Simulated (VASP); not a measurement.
**ZrNbB2: single point with LDA**

The system is ZrNbB2.

```xyz
4
Lattice="3.2553 0.0000 0.0000 0.0000 1.7469 4.6816 0.0000 -1.7469 4.6816" Properties=species:S:1:pos:R:3 pbc="T T T"
Zr    0.0000    0.0000    1.3892
Nb    1.6277    0.0000    8.0689
B     1.6277    0.0000    5.1308
B     0.0000    0.0000    4.1374
```

This cell differs from its parent crystal: functional LDA, strained.

- Program: VASP 6.6.1
- Task: single point
- Functional: LDA
- Potentials or basis: VASP PAW LDA potentials, release 64 (Zr_sv, Nb_sv, B)
- Cutoff: 520 eV
- k mesh: 14 × 14 × 14
- Occupations: gaussian, width 0.1 eV
- Spin: no spin polarisation
- Dipole correction: no
- Further INCAR settings: ALGO = Normal; EDIFF = 1e-07; NBANDS = 24

```yaml
Pressure: -20.7 GPa
Largest_force: 0.408 eV/Å
```

Forces on the atoms (eV/Å):
```
Zr   0.000  0.000 -0.249
Nb   0.000  0.000  0.408
B    0.000  0.000 -0.309
B    0.000  0.000  0.150
```

Stress tensor (GPa, compression positive):
```
-20.79   0.00   0.00
  0.00 -21.04   0.00
  0.00   0.00 -20.16
```

Levels at points of the mesh, in eV from the Fermi level:
```
           k point  band 14  band 15  band 16  band 17  band 18  band 19
(0.00, 0.00, 0.00)    -2.00     0.00     1.04     1.57     1.95     2.63
(0.50, 0.00, 0.00)    -2.17    -1.23    -0.61     3.36     3.47     4.07
(0.00, 0.50, 0.00)    -1.41     0.07     0.23     1.32     2.14     2.48
(0.50, 0.50, 0.00)    -2.35    -0.35    -0.32     2.92     3.87     4.50
(0.00, 0.50, 0.50)    -2.12    -0.70     1.68     2.15     2.55     2.64
(0.50, 0.50, 0.50)    -1.11    -0.67    -0.16     0.62     1.61     1.74
```

Wall time 6.2 min on 1 thread of Intel(R) Xeon(R) Platinum 8488C (Sapphire Rapids), with other jobs on the host, peak memory 0.64 GiB.

Caveat: the cell differs from its parent crystal (functional LDA, strained).
